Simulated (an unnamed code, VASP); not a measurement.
**Two plane-wave programs on In3Sb**

```
In Sb
1.0
     3.32827    0.00000    0.00000
     0.00000    5.46087    0.00000
     0.00000    0.00000    6.15772
In Sb
3 1
Direct
  0.50000 0.50000 0.15544
  0.50000 0.00000 0.84788
  0.00000 0.00000 0.35031
  0.00000 0.50000 0.64637
```

Alike in both runs: functional PBE; k mesh 14 × 8 × 8; occupations gaussian, width 0.1 eV; no spin polarisation.

The unnamed code relaxed the structure, and its values are those at the end. VASP's run is a single point on that final structure, the one shown.

```csv
,VASP,unnamed code
version,VASP 6.6.1,unnamed code
potentials or method,"VASP PAW PBE potentials, release 64 (In_d, Sb)","scalar-relativistic, plane waves, PAW"
plane-wave cutoff (eV),500,420
valence electrons in the cell,44,54
```

```tsv
	VASP	unnamed code	unnamed code less VASP
gap on the k mesh at the Fermi level (eV)	none	none	-
pressure (GPa)	0.0	0.0	+0.03
```

A gap of «none» marks a metal or a gap that the smearing closes. VASP's potentials hold 44 valence electrons a cell and the unnamed code's 54, so a difference there can come from the potentials and not from the codes.

Spin-orbit coupling is off throughout.

Time and hardware:

- unnamed code: 157 s of wall time on 1 thread of an Arm Neoverse V2, started by `dft run input.yaml --threads 1 --pin off --max-ram 2560MiB --backend cpu --events-out ev --progress --plain --runs-dir out`.

Each run was timed once on a shared host, so it is rough. The unnamed code's time covers its whole relaxation, of 2 steps. The unnamed code was a development build.
